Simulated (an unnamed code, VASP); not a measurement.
## NaTa3O2: VASP beside the unnamed code

```xyz
6
Lattice="6.2094 0.0000 0.0000 -3.1047 5.3775 0.0000 0.0000 0.0000 2.6937" Properties=species:S:1:pos:R:3 pbc="T T T"
Na    0.0000    0.0000    0.0000
Ta    3.1047    0.0000    0.0000
Ta   -1.5524    2.6888    0.0000
Ta    1.5524    2.6888    0.0000
O     0.0000    3.5850    1.3469
O     3.1047    1.7925    1.3469
```

Alike in both runs: functional PBE; k mesh 4 × 4 × 5; occupations gaussian, width 0.2 eV; no spin polarisation.

The unnamed code relaxed the structure, and its values are those at the end. VASP's run is a single point on that final structure, the one shown.

```csv
,VASP,unnamed code
version,VASP 6.6.1,unnamed code
potentials or method,"VASP PAW PBE potentials, release 64 (Na_pv, Ta_pv, O)","scalar-relativistic, plane waves, PAW"
plane-wave cutoff (eV),600,420
valence electrons in the cell,52,60
```

The unnamed code gave:

| Quantity | Value |
| --- | --- |
| gap on the k mesh at the Fermi level (eV) | none |
| pressure (GPa) | 0.1 |

Question: Which values does VASP return?

Answer: gap on the k mesh at the Fermi level (eV): none; pressure (GPa): 0.3.

A gap of «none» marks a metal or a gap that the smearing closes. VASP's potentials hold 52 valence electrons a cell and the unnamed code's 60, so a difference there can come from the potentials and not from the codes.

The k mesh is coarse, so the values compare programs but aren't converged. Spin-orbit coupling is off throughout.

How long it took:

- unnamed code: 91 s of wall time on 1 thread of an Intel Xeon at 2.5 GHz (Skylake/Cascade Lake), started by `dft run input.yaml --threads 1 --pin off --max-ram 2560MiB --backend cpu --events-out ev --progress --plain --runs-dir out`.

Each time is that of a single run on a shared host, so it is rough. The unnamed code's time covers its whole relaxation, of 14 steps. The unnamed code was a development build.
